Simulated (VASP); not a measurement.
# FeB4 (Pnnm) in VASP: relaxation of cell and atoms with LDA

Aim: the relaxation of cell and atoms of FeB4 with LDA.

Program: VASP 6.6.1. These are calculated values, not measurements. Logs are shortened: lines on timing, memory, paths and dates and some standing lists are left out, and cuts for length are marked.

**1. The cell of the first run**

It takes space group Pnnm (No. 58, orthorhombic). Conventional cell: a = 4.519 Å, b = 5.279 Å, c = 3.006 Å, α = 90.00°, β = 90.00°, γ = 90.00°. Fe (site symmetry 2/m) has 12 B at 2.00 to 2.25 Å within 2.6 Å. B (site symmetry m) has 4 B at 1.70 to 1.88 Å and 3 Fe at 2.00 to 2.13 Å within 2.3 Å. Within 2.3 Å of B (site symmetry m) lie 5 B at 1.70 to 1.98 Å and 3 Fe at 2.10 to 2.25 Å.

**2. Relaxation of cell and atoms, LDA**

Input file INCAR:

```
SYSTEM = FeB4
PREC = Accurate ; ENCUT = 600
EDIFF = 1E-6 ; ISMEAR = 0
SIGMA = 0.1 ; LREAL = .False.
LASPH = .True. ; NELM = 100
ALGO = Normal ; ISIF = 3
LWAVE = .False. ; LCHARG = .False.
IBRION = 2 ; NSW = 70
EDIFFG = -0.005
```

Input file KPOINTS:

```
Automatic mesh
0
Gamma
  8 8 12
  0 0 0
```

Input file POSCAR:

```
FeB4
1.0
    4.5187340168      0.0000000000      0.0000000000
    0.0000000000      5.2789548118      0.0000000000
    0.0000000000      0.0000000000      3.0055319415
Fe B
2 8
Direct
    0.0000000000      0.0000000000      0.0000000000
    0.5000000000      0.5000000000      0.5000000000
    0.2490645758      0.3128547325      0.0000000000
    0.7509354242      0.6871452675      0.0000000000
    0.7490645758      0.1871452675      0.5000000000
    0.2509354242      0.8128547325      0.5000000000
    0.3389137812      0.1269040941      0.5000000000
    0.6610862188      0.8730959059      0.5000000000
    0.8389137812      0.3730959059      0.0000000000
    0.1610862188      0.6269040941      0.0000000000
```

Potentials or basis: VASP PAW LDA potentials, release 64 (Fe, B).

Run with:

```sh
cat potpaw_LDA.64/Fe/POTCAR potpaw_LDA.64/B/POTCAR > POTCAR
mpirun -np 1 vasp_std > vasp.out
```

OUTCAR:

```text
SYSTEM = FeB4
   PREC = Accurate
   ENCUT = 600
   EDIFF = 1E-6
   ISMEAR = 0
   LREAL = .False.
   LASPH = .True.
   NELM = 100
   ISIF = 3
   IBRION = 2
   NSW = 70
   EDIFFG = -0.005

 ion  position               nearest neighbor table
   1  0.000  0.000  0.000-   3 2.00   4 2.00   9 2.10  10 2.10   5 2.13   6 2.13   5 2.13   6 2.13
                             7 2.25   8 2.25   7 2.25   8 2.25
   2  0.500  0.500  0.500-   5 2.00   6 2.00   7 2.10   8 2.10   3 2.13   4 2.13   3 2.13   4 2.13
                             9 2.25  10 2.25   9 2.25  10 2.25
   3  0.249  0.313  0.000-  10 1.70   7 1.84   7 1.84   9 1.88   1 2.00   2 2.13   2 2.13
   4  0.751  0.687  0.000-   9 1.70   8 1.84   8 1.84  10 1.88   1 2.00   2 2.13   2 2.13
   5  0.749  0.187  0.500-   8 1.70   9 1.84   9 1.84   7 1.88   2 2.00   1 2.13   1 2.13
   6  0.251  0.813  0.500-   7 1.70  10 1.84  10 1.84   8 1.88   2 2.00   1 2.13   1 2.13
   7  0.339  0.127  0.500-   6 1.70   3 1.84   3 1.84   5 1.88   8 1.98   2 2.10   1 2.25   1 2.25

   8  0.661  0.873  0.500-   5 1.70   4 1.84   4 1.84   6 1.88   7 1.98   2 2.10   1 2.25   1 2.25

   9  0.839  0.373  0.000-   4 1.70   5 1.84   5 1.84   3 1.88  10 1.98   1 2.10   2 2.25   2 2.25

  10  0.161  0.627  0.000-   3 1.70   6 1.84   6 1.84   4 1.88   9 1.98   1 2.10   2 2.25   2 2.25

  LATTYP: Found a simple orthorhombic cell.
 ALAT       =     3.0055319415
 B/A-ratio  =     1.5034722987
 C/A-ratio  =     1.7564128130

  Lattice vectors:

 A1 = (   0.0000000000,   0.0000000000,   3.0055319415)
 A2 = (   4.5187340168,   0.0000000000,   0.0000000000)
 A3 = (   0.0000000000,   5.2789548118,   0.0000000000)

Analysis of symmetry for initial positions (statically):
=====================================================================
 Subroutine PRICEL returns:
 Original cell was already a primitive cell.

 Routine SETGRP: Setting up the symmetry group for a
 simple orthorhombic supercell.

 Subroutine GETGRP returns: Found  8 space group operations
 (whereof  4 operations were pure point group operations)
 out of a pool of  8 trial point group operations.

The static configuration has the point symmetry C_2h.
 The point group associated with its full space group is D_2h.

Analysis of symmetry for dynamics (positions and initial velocities):
=====================================================================
 Subroutine PRICEL returns:
 Original cell was already a primitive cell.

 Routine SETGRP: Setting up the symmetry group for a
 simple orthorhombic supercell.

 Subroutine GETGRP returns: Found  8 space group operations
 (whereof  4 operations were pure point group operations)
 out of a pool of  8 trial point group operations.

The dynamic configuration has the point symmetry C_2h.
 The point group associated with its full space group is D_2h.

 Subroutine INISYM returns: Found  8 space group operations
 (whereof  4 operations are pure point group operations),
 and found     1 'primitive' translations

----------------------------------------------------------------------------------------

                                     Primitive cell

  volume of cell :      71.6945

  direct lattice vectors                    reciprocal lattice vectors
     4.518734017  0.000000000  0.000000000     0.221300921  0.000000000  0.000000000
     0.000000000  5.278954812  0.000000000     0.000000000  0.189431438  0.000000000
     0.000000000  0.000000000  3.005531942     0.000000000  0.000000000  0.332719805

  length of vectors
     4.518734017  5.278954812  3.005531942     0.221300921  0.189431438  0.332719805

  position of ions in fractional coordinates (direct lattice)
     0.000000000  0.000000000  0.000000000
     0.500000000  0.500000000  0.500000000
     0.249064576  0.312854732  0.000000000
     0.750935424  0.687145268  0.000000000
     0.749064576  0.187145268  0.500000000
     0.250935424  0.812854732  0.500000000
     0.338913781  0.126904094  0.500000000
     0.661086219  0.873095906  0.500000000
     0.838913781  0.373095906  0.000000000
     0.161086219  0.626904094  0.000000000

  ion indices of the primitive-cell ions
   primitive index   ion index
                 1           1
                 2           2
                 3           3
                 4           4
                 5           5
[... 26 lines left out ...]

 Subroutine IBZKPT returns following result:
 ===========================================

 Found    175 irreducible k-points:

 Following reciprocal coordinates:
            Coordinates               Weight
  0.000000  0.000000  0.000000      1.000000
  0.125000  0.000000  0.000000      2.000000
  0.250000  0.000000  0.000000      2.000000
  0.375000  0.000000  0.000000      2.000000
  0.500000  0.000000  0.000000      1.000000
  0.000000  0.125000  0.000000      2.000000
[... 16 lines left out ...]
  0.250000  0.500000  0.000000      2.000000
  0.375000  0.500000  0.000000      2.000000
 [... further k-points ...]
   k-points           NKPTS =    175   k-points in BZ     NKDIM =    175   number of bands    NBANDS=     26
   number of dos      NEDOS =    301   number of ions     NIONS =     10
   total plane-waves  NPLWV =  36288
   dimension x,y,z NGX =    36 NGY =   42 NGZ =   24
   dimension x,y,z NGXF=    72 NGYF=   84 NGZF=   48
   ions per type =               2   8
   NGX,Y,Z   is equivalent  to a cutoff of  13.24, 13.23, 13.28 a.u.
   NGXF,Y,Z  is equivalent  to a cutoff of  26.49, 26.45, 26.55 a.u.
 SYSTEM =  FeB4
   PREC   = accura    normal or accurate (medium, high low for compatibility)
   ISTART =      0    job   : 0-new  1-cont  2-samecut
   ICHARG =      2    charge: 1-file 2-atom 10-const
   ISPIN  =      1    spin polarized calculation?
   LNONCOLLINEAR =      F non collinear calculations
   LSORBIT =      F    spin-orbit coupling
   LASPH  =      T    aspherical Exc in radial PAW
   ENCUT  =  600.0 eV  44.10 Ry    6.64 a.u.   9.03 10.54  6.00*2*pi/ulx,y,z
   NELM   =    100;   NELMIN=  2; NELMDL= -5     # of ELM steps
   EDIFF  = 0.1E-05   stopping-criterion for ELM
   LREAL  =      F    real-space projection
   EDIFFG = -.5E-02   stopping-criterion for IOM
   NSW    =     70    number of steps for IOM
   IBRION =      2    ionic relax: 0-MD 1-quasi-New 2-CG
   NFREE  =      1    steps in history (QN), initial steepest desc. (CG)
   ISIF   =      3    stress and relaxation
   ISYM   =      2    0-nonsym 1-usesym 2-fastsym
   POTIM  = 0.5000    time-step for ionic-motion
   TEBEG  =    0.0;   TEEND  =   0.0 temperature during run
   PSTRESS=    0.0 pullay stress
   NELECT =      40.0000    total number of electrons
   NUPDOWN=      -1.0000    fix difference up-down
   EMIN   =  10.00;   EMAX   =-10.00  energy-range for DOS
   EFERMI =   0.00;   METHOD = LEGACY
   ISMEAR =     0;   SIGMA  =   0.10  broadening in eV -4-tet -1-fermi 0-gaus
   EFERMI_NEDOS =   21; number of points for ismear=-14 and -15
   IALGO  =     38    algorithm
   IMIX   =      4    mixing-type and parameters
     AMIX     =   0.40;   BMIX     =  1.00
     AMIX_MAG =   1.60;   BMIX_MAG =  1.00
  volume/ion in A,a.u.               =       7.17        48.38
  Fermi-wavevector in a.u.,A,eV,Ry     =   1.347719  2.546820 24.712908  1.816348
  Thomas-Fermi vector in A             =   2.475447
   LORBIT       =      0    0 simple, 1 ext, 2 COOP (PROOUT), +10 PAW based schemes
   GGA     = CA    functional components
   LHFCALC =     F    Hartree Fock is set to
   AEXX    =    0.0000 exact exchange contribution
   IVDW    =     0    specifies the selected vdW correction
   LEPSILON=     F    determine dielectric tensor
   LRPA    =     F    only Hartree local field effects (RPA)
 conjugate gradient relaxation of ions
 non-spin polarized calculation
 Gauss-broadening in eV      SIGMA  =   0.10
  energy-cutoff  :      600.00
  volume of cell :       71.69
 maximum number of plane-waves:      2414
   NGX = 19   NGY = 21   NGZ = 13

--------------------------------------- Ionic step        1  -------------------------------------------

 number of electron      40.0000010 magnetization

 Free energy of the ion-electron system (eV)
  ---------------------------------------------------
  ext. energy  EPLUGINS =         0.00000000
  ---------------------------------------------------
  free energy    TOTEN  =       -80.66852944 eV

  energy without entropy =      -80.64929994  energy(sigma->0) =      -80.65891469

------------------------ aborting loop because EDIFF is reached ----------------------------------------

  FORCE on cell =-STRESS in cart. coord.  units (eV):
  Direction    XX          YY          ZZ          XY          YZ          ZX
  --------------------------------------------------------------------------------------
  -------------------------------------------------------------------------------------
  Total       -5.0597564     -5.6930137     -4.7273235      0.0000000      0.0000000      0.0000000
  in kB     -113.0717511   -127.2233238   -105.6427834      0.0000000      0.0000000      0.0000000
  external PRESSURE =    -115.3126194 kB  Pullay stress =       0.0000000 kB
[... 113 lines left out ...]
  FREE ENERGIE OF THE ION-ELECTRON SYSTEM (eV)
  ---------------------------------------------------
  free  energy   TOTEN  =       -80.7694471828 eV

  energy  without entropy=      -80.7510604386  energy(sigma->0) =      -80.76025381

[... ionic steps 4 to 10 ...]

--------------------------------------- Ionic step       11  -------------------------------------------

 number of electron      40.0000021 magnetization

------------------------ aborting loop because EDIFF is reached ----------------------------------------
[... 83 lines left out ...]
--------------------------------------- Ionic step       13  -------------------------------------------

 number of electron      40.0000021 magnetization

 Free energy of the ion-electron system (eV)
  ---------------------------------------------------
  ext. energy  EPLUGINS =         0.00000000
  ---------------------------------------------------
  free energy    TOTEN  =       -80.77573493 eV

  energy without entropy =      -80.75764875  energy(sigma->0) =      -80.76669184

 E-fermi :   8.6693     XC(G=0): -13.0467

 val. band max:        8.6669291337   @ k =   0.1250   0.0000   0.3333
 cond. band min:       8.6705938414   @ k =   0.2500   0.0000   0.3333
 fundamental gap:      0.0036647077
 Fermi energy:         8.6693078933

 k-point     1 :       0.0000    0.0000    0.0000
  band No.  band energies     occupation
      1      -7.2478      2.00000
      2      -3.5281      2.00000
      3      -3.0020      2.00000
      4      -1.1024      2.00000
      5      -0.7188      2.00000
      6       0.4699      2.00000
[... 685 lines left out ...]
     25      12.6271      0.00000
     26      12.6271      0.00000

 [... further k-points ...]

------------------------ aborting loop because EDIFF is reached ----------------------------------------

  FORCE on cell =-STRESS in cart. coord.  units (eV):
  Direction    XX          YY          ZZ          XY          YZ          ZX
  --------------------------------------------------------------------------------------
  -------------------------------------------------------------------------------------
  Total       -0.0010981     -0.0191174     -0.0272486      0.0000000      0.0000000      0.0000000
  in kB       -0.0255687     -0.4451300     -0.6344593      0.0000000      0.0000000      0.0000000
  external PRESSURE =      -0.3683860 kB  Pullay stress =       0.0000000 kB
[... 25 lines left out ...]
  FREE ENERGIE OF THE ION-ELECTRON SYSTEM (eV)
  ---------------------------------------------------
  free  energy   TOTEN  =       -80.7757349335 eV

  energy  without entropy=      -80.7576487472  energy(sigma->0) =      -80.76669184

 reached required accuracy - stopping structural energy minimisation
```

Run time: 26 min. Hardware: 1 thread of Intel Xeon Platinum 8259CL at 2.50GHz (Skylake/Cascade Lake), shared host; peak memory 0.43 GiB.

What came out:

```
Free energy                           : -80.7757 eV
Relaxed volume                        : 6.88 Å³/atom
Relaxed cell                          : a = 4.436 Å, b = 5.226 Å, c = 2.968 Å, α = 90.00°, β = 90.00°, γ = 90.00°
Space group after relaxing (to 0.1 Å) : Pnnm (No. 58)
Energy gained by relaxing             : 10.7 meV/atom
Ionic steps                           : 13
Pressure after relaxing               : 0.0 GPa
Band gap on the k mesh                : zero (bands 20 and 21 overlap by 0.84 eV)
```

Forces in eV/Å, atoms in the order of the input:
```
Fe   0.000  0.000  0.000
Fe   0.000  0.000  0.000
B    0.000 -0.002  0.000
B    0.000  0.002  0.000
B    0.000  0.002  0.000
B    0.000 -0.002  0.000
B    0.002  0.000  0.000
B   -0.002  0.000  0.000
B    0.002  0.000  0.000
B   -0.002  0.000  0.000
```

Step by step:
| step | energy change (eV) | largest force (eV/Å) | pressure (GPa) | volume (Å³) |
| --- | --- | --- | --- | --- |
| 1 | 0.0000 | 0.0425 | -11.53 | 71.69 |
| 2 | 0.0011 | 0.1913 | 12.79 | 66.47 |
| 3 | -0.1009 | 0.0867 | -0.30 | 69.03 |
| 4 | -0.1009 | 0.0884 | 0.00 | 68.97 |
| 5 | -0.1059 | 0.0969 | 0.28 | 68.74 |
| 6 | -0.1062 | 0.0720 | 0.21 | 68.78 |
| 7 | -0.1069 | 0.0371 | -0.11 | 68.84 |
| 8 | -0.1069 | 0.0380 | -0.30 | 68.85 |
| 9 | -0.1071 | 0.0319 | 0.19 | 68.76 |
| 10 | -0.1071 | 0.0318 | 0.20 | 68.76 |
| 11 | -0.1072 | 0.0113 | 0.01 | 68.79 |
| 12 | -0.1072 | 0.0063 | 0.07 | 68.78 |
| 13 | -0.1072 | 0.0025 | -0.04 | 68.81 |

Final structure:
```
Fe B
1.0
     4.43631    0.00000    0.00000
     0.00000    5.22648    0.00000
     0.00000    0.00000    2.96770
Fe B
2 8
Direct
  0.00000 0.00000 0.00000
  0.50000 0.50000 0.50000
  0.25044 0.31261 0.00000
  0.74956 0.68739 0.00000
  0.75044 0.18739 0.50000
  0.24956 0.81261 0.50000
  0.33879 0.12621 0.50000
  0.66121 0.87379 0.50000
  0.83879 0.37379 0.00000
  0.16121 0.62621 0.00000
```

Levels at points of the mesh, in eV from the Fermi level:
```
           k point  band 18  band 19  band 20  band 21  band 22  band 23
(0.00, 0.00, 0.00)    -2.03    -1.20     0.13     0.97     1.37     2.33
(0.50, 0.00, 0.00)    -1.88    -0.23    -0.23     0.39     0.39     1.94
(0.00, 0.50, 0.00)    -1.79    -0.61    -0.61     0.28     0.28     2.23
(0.50, 0.50, 0.00)    -2.19    -1.65    -1.65     0.44     0.44     1.68
(0.00, 0.00, 0.50)    -2.27    -0.75    -0.75     0.24     0.24     0.71
(0.50, 0.00, 0.50)    -2.11    -0.71    -0.71     0.80     0.80     0.98
(0.00, 0.50, 0.50)    -3.13    -0.75    -0.75     0.36     0.36     1.40
(0.50, 0.50, 0.50)    -2.53    -0.78    -0.78    -0.44    -0.44     2.82
```

Caveat: the run has no spin polarisation.
